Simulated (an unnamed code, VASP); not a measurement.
## ScAs in VASP and in the unnamed code

```
Sc As
1.0
     4.41672    0.00000    0.00000
    -2.20836    3.82499    0.00000
     0.00000    0.00000   24.60000
Sc As
1 1
Direct
  0.33333 0.66667 0.33331
  0.66667 0.33333 0.33336
```

Alike in both runs: task single point; functional PBE; k mesh 6 × 6 × 1; occupations fermi-dirac, width 0.02 eV; no spin polarisation.

|  | VASP | unnamed code |
| --- | --- | --- |
| version | VASP 6.6.1 | unnamed code |
| potentials or method | VASP PAW PBE potentials, release 64 (Sc_sv, As) | plane waves, PAW |
| plane-wave cutoff (eV) | 400 | 420 |
| valence electrons in the cell | 16 | 26 |

The unnamed code gave:

| Property | Result |
| --- | --- |
| gap on the k mesh at the Fermi level (eV) | 1.83 |

**Question.** What did VASP give for the same quantities?

**Answer.** gap on the k mesh at the Fermi level (eV): 1.82.

VASP's potentials hold 16 valence electrons a cell and the unnamed code's 26, so a difference there can come from the potentials and not from the codes.

Cost of the runs:

- unnamed code: 4.2 s of wall time on 2 threads of an AMD EPYC 7R13 (Zen 3), started by `dft run input.yaml --threads 2 --pin off --max-ram 20275MiB --backend cpu --events-out ev --progress --plain --runs-dir out`.

Each time is that of a single run on a host shared with other jobs, which can slow it. A run may also have computed things that aren't shown. The unnamed code was a development build. These times show the scale of the cost.
